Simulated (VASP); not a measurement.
# In (I4/mmm) in VASP: single point with LDA

Aim: the single point of In with LDA.

Everything below comes from runs of VASP 6.6.1. Logs are shortened: lines on timing, memory, paths and dates and some standing lists are left out, and cuts for length are marked.

## 1. The cell of the first run

Symmetry: I4/mmm, No. 139, tetragonal system. The conventional cell has a = 3.251 Å, b = 3.251 Å, c = 4.947 Å, α = 90.00°, β = 90.00°, γ = 90.00°. Within 4.3 Å of In (site symmetry 4/mmm) lie 12 In at 3.25 to 3.38 Å.

## 2. Single point, LDA, non-collinear spin, zero start, spin-orbit coupling

File POSCAR:

```
In
1.0
   -1.6254700000      1.6254700000      2.4737000000
    1.6254700000     -1.6254700000      2.4737000000
    1.6254700000      1.6254700000     -2.4737000000
In
1
Direct
    0.0000000000      0.0000000000      0.0000000000
```

File INCAR.step1:

```
SYSTEM = In
PREC     = Accurate       ! precision mode
ENCUT    = 400            ! plane-wave cutoff, eV
EDIFF    = 1E-6           ! SCF threshold, eV
ISMEAR   = -1             ! smearing method
SIGMA    = 0.15           ! smearing width, eV
LREAL    = .FALSE.        ! projectors in reciprocal space
LASPH    = .TRUE.         ! aspherical terms in the spheres
NELM     = 200            ! most SCF steps
ALGO     = Normal         ! electronic algorithm
ISIF     = 2              ! what is computed and relaxed
LWAVE    = .FALSE.        ! write WAVECAR
LCHARG   = .TRUE.         ! write CHGCAR
MAGMOM   = 0 0 0          ! initial moments
LSORBIT  = .TRUE.         ! spin-orbit coupling
GGA_COMPAT= .FALSE.      
LORBMOM  = .TRUE.       
GGA      = CA             ! functional
NBANDS   = 24             ! bands
NEDOS    = 2001           ! points of the DOS
LORBIT   = 11             ! projections on sites
```

File KPOINTS.step1:

```
regular mesh
0
G
  11 11 11
  0 0 0
```

File INCAR.step2:

```
SYSTEM = In
PREC     = Accurate       ! precision mode
ENCUT    = 400            ! plane-wave cutoff, eV
EDIFF    = 1E-6           ! SCF threshold, eV
ISMEAR   = -5             ! smearing method
SIGMA    = 0.15           ! smearing width, eV
LREAL    = .FALSE.        ! projectors in reciprocal space
LASPH    = .TRUE.         ! aspherical terms in the spheres
NELM     = 200            ! most SCF steps
ALGO     = Normal         ! electronic algorithm
ISIF     = 2              ! what is computed and relaxed
LWAVE    = .FALSE.        ! write WAVECAR
LCHARG   = .FALSE.        ! write CHGCAR
MAGMOM   = 0 0 0          ! initial moments
LORBIT   = 11             ! projections on sites
LSORBIT  = .TRUE.         ! spin-orbit coupling
GGA_COMPAT= .FALSE.      
LORBMOM  = .TRUE.       
GGA      = CA             ! functional
NEDOS    = 1001           ! points of the DOS
ICHARG   = 11             ! starting density
```

File KPOINTS.step2:

```
regular mesh
0
G
  17 17 17
  0 0 0
```

Potentials or basis: VASP PAW LDA potentials, release 64 (In_d).

Run with:

```console
cat potpaw_LDA.64/In_d/POTCAR > POTCAR
cp INCAR.step1 INCAR
cp KPOINTS.step1 KPOINTS
mpirun -np 1 vasp_ncl > vasp.out
cp INCAR.step2 INCAR
cp KPOINTS.step2 KPOINTS
mpirun -np 1 vasp_ncl > vasp.out
```

OUTCAR:

```text
SYSTEM = In
   PREC = Accurate
   ENCUT = 400
   EDIFF = 1E-6
   ISMEAR = -5
   LREAL = .FALSE.
   LASPH = .TRUE.
   NELM = 200
   ISIF = 2
   LORBIT = 11
   LSORBIT = .TRUE.
   GGA = CA
   ICHARG = 11

 ion  position               nearest neighbor table
   1  0.000  0.000  0.000-

  LATTYP: Found a body centered tetragonal cell.
 ALAT       =     3.2509400000
 C/A-ratio  =     1.5218367611

  Lattice vectors:

 A1 = (  -1.6254700000,   1.6254700000,   2.4737000000)
 A2 = (   1.6254700000,  -1.6254700000,   2.4737000000)
 A3 = (   1.6254700000,   1.6254700000,  -2.4737000000)

Analysis of symmetry for initial positions (statically):
=====================================================================
 Subroutine PRICEL returns:
 Original cell was already a primitive cell.

 Routine SETGRP: Setting up the symmetry group for a
 body centered tetragonal supercell.

 Subroutine GETGRP returns: Found 16 space group operations
 (whereof 16 operations were pure point group operations)
 out of a pool of 16 trial point group operations.

The static configuration has the point symmetry D_4h.

Analysis of symmetry for dynamics (positions and initial velocities):
=====================================================================
 Subroutine PRICEL returns:
 Original cell was already a primitive cell.

 Routine SETGRP: Setting up the symmetry group for a
 body centered tetragonal supercell.

 Subroutine GETGRP returns: Found 16 space group operations
 (whereof 16 operations were pure point group operations)
 out of a pool of 16 trial point group operations.

The dynamic configuration has the point symmetry D_4h.

Analysis of structural, dynamic, and magnetic symmetry:
=====================================================================
 Subroutine PRICEL returns:
 Original cell was already a primitive cell.

 Routine SETGRP: Setting up the symmetry group for a
 body centered tetragonal supercell.

 Subroutine GETGRP returns: Found 16 space group operations
 (whereof 16 operations were pure point group operations)
 out of a pool of 16 trial point group operations.

The overall configuration has the point symmetry D_4h.

 Subroutine INISYM returns: Found 16 space group operations
 (whereof 16 operations are pure point group operations),
 and found     1 'primitive' translations

----------------------------------------------------------------------------------------

                                     Primitive cell

  volume of cell :      26.1436

  direct lattice vectors                    reciprocal lattice vectors
    -1.625470000  1.625470000  2.473700000     0.000000000  0.307603339  0.202126369
     1.625470000 -1.625470000  2.473700000     0.307603339  0.000000000  0.202126369
     1.625470000  1.625470000 -2.473700000     0.307603339  0.307603339  0.000000000

  length of vectors
     3.376906444  3.376906444  3.376906444     0.368069129  0.368069129  0.435016814

  position of ions in fractional coordinates (direct lattice)
     0.000000000  0.000000000  0.000000000

  ion indices of the primitive-cell ions
   primitive index   ion index
                 1           1

----------------------------------------------------------------------------------------

 KPOINTS: regular mesh

Automatic generation of k-mesh.
 Grid dimensions read from file:
 generate k-points for:   17   17   17

 Generating k-lattice:

  Cartesian coordinates                     Fractional coordinates (reciprocal lattice)
     0.000000000  0.018094314  0.011889786     0.058823529  0.000000000 -0.000000000
     0.018094314  0.000000000  0.011889786     0.000000000  0.058823529 -0.000000000
     0.018094314  0.018094314  0.000000000     0.000000000  0.000000000  0.058823529

  Length of vectors
     0.021651125  0.021651125  0.025589224

  Shift w.r.t. Gamma in fractional coordinates (k-lattice)
     0.000000000  0.000000000  0.000000000

 TETIRR: Found   6263 inequivalent tetrahedra from    29478

 Subroutine IBZKPT returns following result:
 ===========================================

 Found    405 irreducible k-points:

 Following reciprocal coordinates:
            Coordinates               Weight
  0.000000  0.000000  0.000000      1.000000
  0.058824  0.000000 -0.000000      8.000000
  0.117647  0.000000 -0.000000      8.000000
  0.176471  0.000000 -0.000000      8.000000
  0.235294  0.000000 -0.000000      8.000000
  0.294118  0.000000 -0.000000      8.000000
[... 16 lines left out ...]
 -0.176471  0.058824  0.000000     16.000000
 -0.117647  0.058824  0.000000     16.000000
 [... further k-points ...]
   k-points           NKPTS =    405   k-points in BZ     NKDIM =    405   number of bands    NBANDS=     20
   number of dos      NEDOS =   1001   number of ions     NIONS =      1
   total plane-waves  NPLWV =  13824
   dimension x,y,z NGX =    24 NGY =   24 NGZ =   24
   dimension x,y,z NGXF=    48 NGYF=   48 NGZF=   48
   ions per type =               1
   NGX,Y,Z   is equivalent  to a cutoff of  11.82, 11.82, 11.82 a.u.
   NGXF,Y,Z  is equivalent  to a cutoff of  23.63, 23.63, 23.63 a.u.
 SYSTEM =  In
   PREC   = accura    normal or accurate (medium, high low for compatibility)
   ISTART =      0    job   : 0-new  1-cont  2-samecut
   ICHARG =     11    charge: 1-file 2-atom 10-const
   ISPIN  =      1    spin polarized calculation?
   LNONCOLLINEAR =      T non collinear calculations
   LSORBIT =      T    spin-orbit coupling
   LASPH  =      T    aspherical Exc in radial PAW
   ENCUT  =  400.0 eV  29.40 Ry    5.42 a.u.   5.51  5.51  5.51*2*pi/ulx,y,z
   NELM   =    200;   NELMIN=  2; NELMDL=  0     # of ELM steps
   EDIFF  = 0.1E-05   stopping-criterion for ELM
   LREAL  =      F    real-space projection
[... 7 lines left out ...]
   TEBEG  =    0.0;   TEEND  =   0.0 temperature during run
   PSTRESS=    0.0 pullay stress
   NELECT =      13.0000    total number of electrons
   NUPDOWN=      -1.0000    fix difference up-down
   EMIN   =  10.00;   EMAX   =-10.00  energy-range for DOS
   EFERMI =   0.00;   METHOD = LEGACY
   ISMEAR =    -5;   SIGMA  =   0.15  broadening in eV -4-tet -1-fermi 0-gaus
   EFERMI_NEDOS =   21; number of points for ismear=-14 and -15
   IALGO  =     38    algorithm
   IMIX   =      4    mixing-type and parameters
     AMIX     =   0.40;   BMIX     =  1.00
     AMIX_MAG =   1.60;   BMIX_MAG =  1.00
  volume/ion in A,a.u.               =      26.14       176.43
  Fermi-wavevector in a.u.,A,eV,Ry     =   1.296983  2.450943 22.887245  1.682165
  Thomas-Fermi vector in A             =   2.428405
   LORBIT       =     11    0 simple, 1 ext, 2 COOP (PROOUT), +10 PAW based schemes
   GGA     = CA    functional components
   LHFCALC =     F    Hartree Fock is set to
   AEXX    =    0.0000 exact exchange contribution
   IVDW    =     0    specifies the selected vdW correction
   LEPSILON=     F    determine dielectric tensor
   LRPA    =     F    only Hartree local field effects (RPA)
 Fermi weights with tetrahedron method with Bloechl corrections
  energy-cutoff  :      400.00
  volume of cell :       26.14
 maximum number of plane-waves:       986
 NGX is ok and might be reduce to    24

 number of electron      13.0000001 magnetization      -0.0000000     -0.0000000      0.0000000

 Free energy of the ion-electron system (eV)
  ---------------------------------------------------
  ext. energy  EPLUGINS =         0.00000000
  ---------------------------------------------------
  free energy    TOTEN  =        -3.24172698 eV

  energy without entropy =       -3.24172698  energy(sigma->0) =       -3.24172698

 E-fermi :   7.2014     XC(G=0): -10.5294

 val. band max:        7.4237003425   @ k =  -0.3529  -0.3529   0.0588
 cond. band min:       6.8776648115   @ k =  -0.3529   0.3529   0.2941
 fundamental gap:     -0.5460355309
 Fermi energy:         7.2013696614

 k-point     1 :       0.0000    0.0000    0.0000
  band No.  band energies     occupation
      1      -7.7896      1.00000
      2      -7.7896      1.00000
      3      -7.7701      1.00000
      4      -7.7701      1.00000
      5      -6.9902      1.00000
      6      -6.9902      1.00000
[... 12 lines left out ...]
     19      18.9146      0.00000
     20      18.9146      0.00000

 k-point     2 :       0.0588    0.0000   -0.0000
  band No.  band energies     occupation
      1      -7.7867      1.00000
      2      -7.7867      1.00000
      3      -7.7681      1.00000
      4      -7.7681      1.00000
      5      -6.9862      1.00000
      6      -6.9862      1.00000
[... 12 lines left out ...]
     19      18.7515      0.00000
     20      18.7515      0.00000
[... 465 lines left out ...]
      3      -7.7535      1.00000
      4      -7.7535      1.00000
      5      -6.9609      1.00000
      6      -6.9609      1.00000
[... 12 lines left out ...]
     19      18.8684      0.00000
     20      18.8684      0.00000

 k-point    24 :      -0.1176    0.0588    0.0000
  band No.  band energies     occupation
      1      -7.7772      1.00000
      2      -7.7772      1.00000
      3      -7.7636      1.00000
      4      -7.7636      1.00000
      5      -6.9755      1.00000
      6      -6.9755      1.00000
[... 12 lines left out ...]
     19      18.4535      0.00000
     20      18.4535      0.00000

 [... further k-points ...]
[... 5 lines left out ...]
  --------------------------------------------------------------------------------------
  -------------------------------------------------------------------------------------
  Total       -0.3926556     -0.3926556     -0.3846956      0.0000000      0.0000000      0.0000000
  in kB      -24.0634272    -24.0634272    -23.5756052      0.0000000      0.0000000      0.0000000
  external PRESSURE =     -23.9008199 kB  Pullay stress =       0.0000000 kB

 VOLUME and BASIS-vectors are now :
 -----------------------------------------------------------------------------
  energy-cutoff  :      400.00
  volume of cell :       26.14
      direct lattice vectors                 reciprocal lattice vectors
    -1.625470000  1.625470000  2.473700000     0.000000000  0.307603339  0.202126369
     1.625470000 -1.625470000  2.473700000     0.307603339  0.000000000  0.202126369
     1.625470000  1.625470000 -2.473700000     0.307603339  0.307603339  0.000000000

 POSITION                                       TOTAL-FORCE (eV/Angst)
 -----------------------------------------------------------------------------------
      0.00000      0.00000      0.00000        -0.000000     -0.000000     -0.000000
 -----------------------------------------------------------------------------------
    total drift:                               -0.000000      0.000000      0.000000

  FREE ENERGIE OF THE ION-ELECTRON SYSTEM (eV)
  ---------------------------------------------------
  free  energy   TOTEN  =        -3.2417269793 eV

  energy  without entropy=       -3.2417269793  energy(sigma->0) =       -3.24172698

 orbital moment (x)

 # of ion     p       d       tot
 ----------------------------------------
  1         0.000   0.000   0.000
 ----------------------------------------
            0.000   0.000   0.000

 orbital moment (y)

 # of ion     p       d       tot
 ----------------------------------------
  1         0.000  -0.000   0.000
 ----------------------------------------
            0.000  -0.000   0.000

 orbital moment (z)

 # of ion     p       d       tot
 ----------------------------------------
  1         0.000   0.000   0.000
 ----------------------------------------
            0.000   0.000   0.000

 Spin-Orbit-Coupling matrix elements

 Ion:    1  E_soc:     -0.0755852
 l=   1
     0.0000000    -0.0060746    -0.0060664
    -0.0060746     0.0000000    -0.0060746
    -0.0060664    -0.0060746     0.0000000
 l=   2
     0.0000000    -0.0013153     0.0000000    -0.0013153    -0.0052459
    -0.0013153     0.0000000    -0.0039144    -0.0012970    -0.0012874
     0.0000000    -0.0039144     0.0000000    -0.0039144     0.0000000
    -0.0013153    -0.0012970    -0.0039144     0.0000000    -0.0012874
    -0.0052459    -0.0012874     0.0000000    -0.0012874     0.0000000
 l=   3
     0.0000000     0.0000000     0.0000000     0.0000000     0.0000000     0.0000000     0.0000000
     0.0000000     0.0000000     0.0000000     0.0000000     0.0000000     0.0000000     0.0000000
     0.0000000     0.0000000     0.0000000     0.0000000     0.0000000     0.0000000     0.0000000
     0.0000000     0.0000000     0.0000000     0.0000000     0.0000000     0.0000000     0.0000000
     0.0000000     0.0000000     0.0000000     0.0000000     0.0000000     0.0000000     0.0000000
     0.0000000     0.0000000     0.0000000     0.0000000     0.0000000     0.0000000     0.0000000
     0.0000000     0.0000000     0.0000000     0.0000000     0.0000000     0.0000000     0.0000000

 total charge

# of ion       s       p       d       tot
------------------------------------------
    1        1.018   0.498   9.845  11.361

 magnetization (x)

# of ion       s       p       d       tot
------------------------------------------
    1        0.000  -0.000   0.000   0.000

 magnetization (y)

# of ion       s       p       d       tot
------------------------------------------
    1       -0.000   0.000   0.000  -0.000

 magnetization (z)

# of ion       s       p       d       tot
------------------------------------------
    1        0.000   0.000   0.000   0.000
```

Wall time 3 min (1 thread of AMD EPYC 9R45 (Zen 5), shared host); peak memory 0.3 GiB.

Results:

```yaml
Net_moment: 0.00 μB per cell
Valence_electrons_inside_the_program's_atomic_spheres: In 11.36
```

Moments on the atoms (μB; x, y, z):
```
In  0.00 0.00 0.00
```
